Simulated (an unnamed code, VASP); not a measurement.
**Two plane-wave programs on Sb**

```
Sb
1.0
     2.14594    1.23896    3.65075
    -2.14594    1.23896    3.65075
     0.00000   -2.47792    3.65075
Sb
2
Direct
  0.23629 0.23629 0.23629
  0.76371 0.76371 0.76371
```

Alike in both runs: functional LDA; k mesh 14 × 14 × 14; occupations fermi-dirac, width 0.08 eV; no spin polarisation.

The unnamed code relaxed the structure, and its values are those at the end. VASP's run is a single point on that final structure, the one shown.

|  | VASP | unnamed code |
| --- | --- | --- |
| version | VASP 6.6.1 | unnamed code |
| potentials or method | VASP PAW LDA potentials, release 64 (Sb_d_GW) | PAW with the unnamed code's default frozen-core files, scalar-relativistic |
| plane-wave cutoff (eV) | 500 | 420 |
| valence electrons in the cell | 30 | 30 |

```tsv
	VASP	unnamed code	unnamed code less VASP
pressure (GPa)	0.0	0.0	+0.01
rms of the force components (eV/Å)	0.006	0.001	-0.0054
```

LDA's correlation is that of Perdew and Zunger in VASP and of Perdew and Wang (1992) in the unnamed code.

Neither program's run includes spin-orbit coupling.

How long it took:

|  | unnamed code | VASP |
| --- | --- | --- |
| wall time | 78 s | not given |
| run on | 1 thread | 1 core |
| processor | Arm Neoverse V1 | Intel Xeon 6975P-C (Granite Rapids) |
| launch command | `dft run input.yaml --threads 1 --pin off --max-ram 2560MiB --backend cpu --events-out ev --progress --plain --runs-dir out` | `mpirun -np 1 vasp_std > vasp.out` |

Each run was timed once on a host shared with other jobs, which can slow it. The unnamed code's time covers its whole relaxation, of 6 steps. The unnamed code was a development build. These times show the scale of the cost.
